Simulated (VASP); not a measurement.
# Pd in VASP: a series of runs

Pd is run at these levels: PBE; tasks: electric field gradients.

All numbers are computed with VASP 6.6.1; they aren't measurements. Logs are shortened: lines on timing, memory, paths and dates and some standing lists are left out, and cuts for length are marked.

## 1. The cell of the first run

It takes space group Fm-3m (No. 225, cubic). Conventional cell: a = 3.945 Å, b = 3.945 Å, c = 3.945 Å, α = 90.00°, β = 90.00°, γ = 90.00°. Pd (site symmetry m-3m) has 12 Pd at 2.79 Å within 3.7 Å.

## 2. Electric field gradients, PBE

INCAR

```
ALGO = Normal
EDIFF = 1E-8
ENCUT = 400
GGA = PE
GGA_COMPAT = False
ISIF = 2
ISMEAR = -1
LASPH = True
LCHARG = False
LEFG = True
LREAL = False
LWAVE = False
NBANDS = 11
NELM = 120
PREC = Accurate
SIGMA = 0.08
```

KPOINTS

```
k-points
0
Gamma
  19 19 19
```

POSCAR

```
Pd
1.0
    0.0000000000      1.9726448742      1.9726448742
    1.9726448742      0.0000000000      1.9726448742
    1.9726448742      1.9726448742      0.0000000000
Pd
1
Direct
    0.0000000000      0.0000000000      0.0000000000
```

Potentials or basis: VASP PAW PBE potentials, release 64 (Pd).

On the command line:

```
$ cat potpaw_PBE.64/Pd/POTCAR > POTCAR
$ mpirun -np 1 vasp_std > vasp.out
```

OUTCAR:

```text
EDIFF = 1E-8
   ENCUT = 400
   GGA = PE
   ISIF = 2
   ISMEAR = -1
   LASPH = True
   LREAL = False
   NELM = 120
   PREC = Accurate

 ion  position               nearest neighbor table
   1  0.000  0.000  0.000-

  LATTYP: Found a face centered cubic cell.
 ALAT       =     3.9452897484

  Lattice vectors:

 A1 = (   0.0000000000,   1.9726448742,   1.9726448742)
 A2 = (   1.9726448742,   0.0000000000,   1.9726448742)
 A3 = (   1.9726448742,   1.9726448742,   0.0000000000)

Analysis of symmetry for initial positions (statically):
=====================================================================
 Subroutine PRICEL returns:
 Original cell was already a primitive cell.

 Routine SETGRP: Setting up the symmetry group for a
 face centered cubic supercell.

 Subroutine GETGRP returns: Found 48 space group operations
 (whereof 48 operations were pure point group operations)
 out of a pool of 48 trial point group operations.

The static configuration has the point symmetry O_h .

Analysis of symmetry for dynamics (positions and initial velocities):
=====================================================================
 Subroutine PRICEL returns:
 Original cell was already a primitive cell.

 Routine SETGRP: Setting up the symmetry group for a
 face centered cubic supercell.

 Subroutine GETGRP returns: Found 48 space group operations
 (whereof 48 operations were pure point group operations)
 out of a pool of 48 trial point group operations.

The dynamic configuration has the point symmetry O_h .

 Subroutine INISYM returns: Found 48 space group operations
 (whereof 48 operations are pure point group operations),
 and found     1 'primitive' translations

----------------------------------------------------------------------------------------

                                     Primitive cell

  volume of cell :      15.3524

  direct lattice vectors                    reciprocal lattice vectors
     0.000000000  1.972644874  1.972644874    -0.253466808  0.253466808  0.253466808
     1.972644874  0.000000000  1.972644874     0.253466808 -0.253466808  0.253466808
     1.972644874  1.972644874  0.000000000     0.253466808  0.253466808 -0.253466808

  length of vectors
     2.789741135  2.789741135  2.789741135     0.439017390  0.439017390  0.439017390

  position of ions in fractional coordinates (direct lattice)
     0.000000000  0.000000000  0.000000000

  ion indices of the primitive-cell ions
   primitive index   ion index
                 1           1

----------------------------------------------------------------------------------------

 KPOINTS: k-points

Automatic generation of k-mesh.
 Grid dimensions read from file:
 generate k-points for:   19   19   19

 Generating k-lattice:

  Cartesian coordinates                     Fractional coordinates (reciprocal lattice)
    -0.013340358  0.013340358  0.013340358     0.052631579  0.000000000  0.000000000
     0.013340358 -0.013340358  0.013340358     0.000000000  0.052631579  0.000000000
     0.013340358  0.013340358 -0.013340358     0.000000000  0.000000000  0.052631579

  Length of vectors
     0.023106178  0.023106178  0.023106178

  Shift w.r.t. Gamma in fractional coordinates (k-lattice)
     0.000000000  0.000000000  0.000000000

 Subroutine IBZKPT returns following result:
 ===========================================

 Found    220 irreducible k-points:

 Following reciprocal coordinates:
            Coordinates               Weight
  0.000000  0.000000  0.000000      1.000000
  0.052632  0.000000  0.000000      8.000000
  0.105263  0.000000  0.000000      8.000000
  0.157895  0.000000  0.000000      8.000000
  0.210526  0.000000  0.000000      8.000000
  0.263158  0.000000  0.000000      8.000000
[... 16 lines left out ...]
 -0.315789  0.052632  0.000000     24.000000
 -0.263158  0.052632  0.000000     24.000000
 [... further k-points ...]
   k-points           NKPTS =    220   k-points in BZ     NKDIM =    220   number of bands    NBANDS=     11
   number of dos      NEDOS =    301   number of ions     NIONS =      1
   total plane-waves  NPLWV =   5832
   dimension x,y,z NGX =    18 NGY =   18 NGZ =   18
   dimension x,y,z NGXF=    36 NGYF=   36 NGZF=   36
   ions per type =               1
   NGX,Y,Z   is equivalent  to a cutoff of  10.73, 10.73, 10.73 a.u.
   NGXF,Y,Z  is equivalent  to a cutoff of  21.45, 21.45, 21.45 a.u.
 SYSTEM =  unknown system
   PREC   = accura    normal or accurate (medium, high low for compatibility)
   ISTART =      0    job   : 0-new  1-cont  2-samecut
   ICHARG =      2    charge: 1-file 2-atom 10-const
   ISPIN  =      1    spin polarized calculation?
   LNONCOLLINEAR =      F non collinear calculations
   LSORBIT =      F    spin-orbit coupling
   LASPH  =      T    aspherical Exc in radial PAW
   ENCUT  =  400.0 eV  29.40 Ry    5.42 a.u.   4.55  4.55  4.55*2*pi/ulx,y,z
   NELM   =    120;   NELMIN=  2; NELMDL= -5     # of ELM steps
   EDIFF  = 0.1E-07   stopping-criterion for ELM
   LREAL  =      F    real-space projection
   EDIFFG = 0.1E-06   stopping-criterion for IOM
   NSW    =      0    number of steps for IOM
   IBRION =     -1    ionic relax: 0-MD 1-quasi-New 2-CG
   NFREE  =      0    steps in history (QN), initial steepest desc. (CG)
   ISIF   =      2    stress and relaxation
   ISYM   =      2    0-nonsym 1-usesym 2-fastsym
   POTIM  = 0.5000    time-step for ionic-motion
   TEBEG  =    0.0;   TEEND  =   0.0 temperature during run
   PSTRESS=    0.0 pullay stress
   NELECT =      10.0000    total number of electrons
   NUPDOWN=      -1.0000    fix difference up-down
   EMIN   =  10.00;   EMAX   =-10.00  energy-range for DOS
   EFERMI =   0.00;   METHOD = LEGACY
   ISMEAR =    -1;   SIGMA  =   0.08  broadening in eV -4-tet -1-fermi 0-gaus
   EFERMI_NEDOS =   21; number of points for ismear=-14 and -15
   IALGO  =     38    algorithm
   IMIX   =      4    mixing-type and parameters
     AMIX     =   0.40;   BMIX     =  1.00
     AMIX_MAG =   1.60;   BMIX_MAG =  1.00
  volume/ion in A,a.u.               =      15.35       103.60
  Fermi-wavevector in a.u.,A,eV,Ry     =   1.419110  2.681728 27.400391  2.013872
  Thomas-Fermi vector in A             =   2.540165
   LORBIT       =      0    0 simple, 1 ext, 2 COOP (PROOUT), +10 PAW based schemes
   GGA     = PE    functional components
   LHFCALC =     F    Hartree Fock is set to
   AEXX    =    0.0000 exact exchange contribution
   IVDW    =     0    specifies the selected vdW correction
   LEPSILON=     F    determine dielectric tensor
   LRPA    =     F    only Hartree local field effects (RPA)
 non-spin polarized calculation
  energy-cutoff  :      400.00
  volume of cell :       15.35
 maximum number of plane-waves:       295
   NGX =  9   NGY =  9   NGZ =  9

 number of electron      10.0000000 magnetization

 number of electron       9.9999993 magnetization

 Free energy of the ion-electron system (eV)
  ---------------------------------------------------
  ext. energy  EPLUGINS =         0.00000000
  ---------------------------------------------------
  free energy    TOTEN  =        -5.24020932 eV

  energy without entropy =       -5.19420465  energy(sigma->0) =       -5.21720698

 E-fermi :   9.1491     XC(G=0): -12.9355

 val. band max:        9.1468507590   @ k =  -0.4737   0.2632   0.0000
 cond. band min:       9.1506816538   @ k =  -0.3684   0.4211   0.0526
 fundamental gap:      0.0038308948
 Fermi energy:         9.1491062451

 k-point     1 :       0.0000    0.0000    0.0000
  band No.  band energies     occupation
      1       2.2881      2.00000
      2       6.4657      2.00000
      3       6.4657      2.00000
      4       6.4657      2.00000
      5       7.9717      2.00000
      6       7.9717      2.00000
      7      26.2900      0.00000
      8      30.8365      0.00000
      9      30.8365      0.00000
     10      30.8365      0.00000
     11      35.4570      0.00000

 k-point     2 :       0.0526    0.0000    0.0000
  band No.  band energies     occupation
      1       2.3856      2.00000
      2       6.4321      2.00000
      3       6.4990      2.00000
      4       6.4990      2.00000
      5       7.9559      2.00000
      6       7.9559      2.00000
      7      26.3864      0.00000
      8      30.1441      0.00000
      9      30.9413      0.00000
     10      30.9413      0.00000
     11      35.5711      0.00000

 k-point     3 :       0.1053    0.0000    0.0000
  band No.  band energies     occupation
      1       2.6691      2.00000
      2       6.3460      2.00000
      3       6.5874      2.00000
      4       6.5874      2.00000
      5       7.9215      2.00000
      6       7.9215      2.00000
      7      26.5940      0.00000
      8      28.7203      0.00000
      9      31.2385      0.00000
     10      31.2385      0.00000
     11      36.0474      0.00000

 k-point     4 :       0.1579    0.0000    0.0000
  band No.  band energies     occupation
      1       3.1046      2.00000
      2       6.2570      2.00000
      3       6.6924      2.00000
      4       6.6924      2.00000
      5       7.9092      2.00000
      6       7.9092      2.00000
      7      26.3044      0.00000
      8      27.5782      0.00000
      9      31.6696      0.00000
     10      31.6696      0.00000
     11      35.0775      0.00000
[... 239 lines left out ...]
 k-point    22 :      -0.3684    0.0526    0.0000
  band No.  band energies     occupation
      1       4.2717      2.00000
      2       6.4884      2.00000
      3       6.5606      2.00000
      4       8.0626      2.00000
      5       8.6743      1.99473
      6       9.4991      0.02486
      7      18.4712      0.00000
      8      26.0923      0.00000
      9      29.5527      0.00000
     10      31.0823      0.00000
     11      35.2824      0.00000

 k-point    23 :      -0.3158    0.0526    0.0000
  band No.  band energies     occupation
      1       4.2925      2.00000
      2       6.5842      2.00000
      3       6.6533      2.00000
      4       7.3051      2.00000
      5       8.3655      1.99989
      6       8.9639      1.82032
      7      20.3021      0.00000
      8      26.5115      0.00000
      9      30.0491      0.00000
     10      32.2410      0.00000
     11      34.5450      0.00000

 k-point    24 :      -0.2632    0.0526    0.0000
  band No.  band energies     occupation
      1       4.1864      2.00000
      2       6.5394      2.00000
      3       6.7503      2.00000
      4       6.7548      2.00000
      5       8.0603      2.00000
      6       8.5733      1.99850
      7      22.2415      0.00000
      8      26.9646      0.00000
      9      30.6166      0.00000
     10      33.5165      0.00000
     11      33.7242      0.00000

 [... further k-points ...]

------------------------ aborting loop because EDIFF is reached ----------------------------------------

  FORCE on cell =-STRESS in cart. coord.  units (eV):
  Direction    XX          YY          ZZ          XY          YZ          ZX
  --------------------------------------------------------------------------------------
  -------------------------------------------------------------------------------------
  Total       -0.0649469     -0.0649469     -0.0649469      0.0000000      0.0000000     -0.0000000
  in kB       -6.7778532     -6.7778532     -6.7778532      0.0000000      0.0000000     -0.0000000
  external PRESSURE =      -6.7778532 kB  Pullay stress =       0.0000000 kB

 VOLUME and BASIS-vectors are now :
 -----------------------------------------------------------------------------
  energy-cutoff  :      400.00
  volume of cell :       15.35
      direct lattice vectors                 reciprocal lattice vectors
     0.000000000  1.972644874  1.972644874    -0.253466808  0.253466808  0.253466808
     1.972644874  0.000000000  1.972644874     0.253466808 -0.253466808  0.253466808
     1.972644874  1.972644874  0.000000000     0.253466808  0.253466808 -0.253466808

 POSITION                                       TOTAL-FORCE (eV/Angst)
 -----------------------------------------------------------------------------------
      0.00000      0.00000      0.00000        -0.000000     -0.000000     -0.000000
 -----------------------------------------------------------------------------------
    total drift:                                0.000000     -0.000000      0.000000

  FREE ENERGIE OF THE ION-ELECTRON SYSTEM (eV)
  ---------------------------------------------------
  free  energy   TOTEN  =        -5.2402093219 eV

  energy  without entropy=       -5.1942046452  energy(sigma->0) =       -5.21720698

 Electric field gradients (V/A^2)
---------------------------------------------------------------------
 ion       V_xx      V_yy      V_zz      V_xy      V_xz      V_yz
---------------------------------------------------------------------
   1      -0.000    -0.000     0.000     0.000     0.000     0.000
---------------------------------------------------------------------

 Electric field gradients after diagonalization (V/A^2)
 (convention: |V_zz| > |V_xx| > |V_yy|)
----------------------------------------------------------------------
 ion       V_xx      V_yy      V_zz     asymmetry (V_yy - V_xx)/ V_zz
----------------------------------------------------------------------
   1      -0.000    -0.000     0.000       0.000
----------------------------------------------------------------------

           NMR quadrupolar parameters

 Cq : quadrupolar parameter    Cq=e*Q*V_zz/h
 eta: asymmetry parameters     (V_yy - V_xx)/ V_zz
 Q  : nuclear electric quadrupole moment in mb (millibarn)
----------------------------------------------------------------------
 ion       Cq(MHz)       eta       Q (mb)
----------------------------------------------------------------------
   1       0.000       0.000       1.000
----------------------------------------------------------------------
```

Run time: 39 s. Hardware: 1 thread of Intel Xeon 8481C, shared host; peak memory 0.13 GiB.

Results:

| Quantity | Value |
| --- | --- |
| Free energy | -5.2402 eV |
| Pressure | -0.7 GPa |
| Band gap on the k mesh | zero (bands 5 and 6 overlap by 1.47 eV) |
| Largest electric field gradient by atom | under 0.05 V/Å² on every atom |

Levels at points of the mesh, in eV from the Fermi level:
```tsv
k point	band 1	band 2	band 3	band 4	band 5	band 6	band 7	band 8	band 9	band 10
(0.00, 0.00, 0.00)	-6.86	-2.68	-2.68	-2.68	-1.18	-1.18	17.14	21.69	21.69	21.69
```

(Part 1 of 2 ends here.)
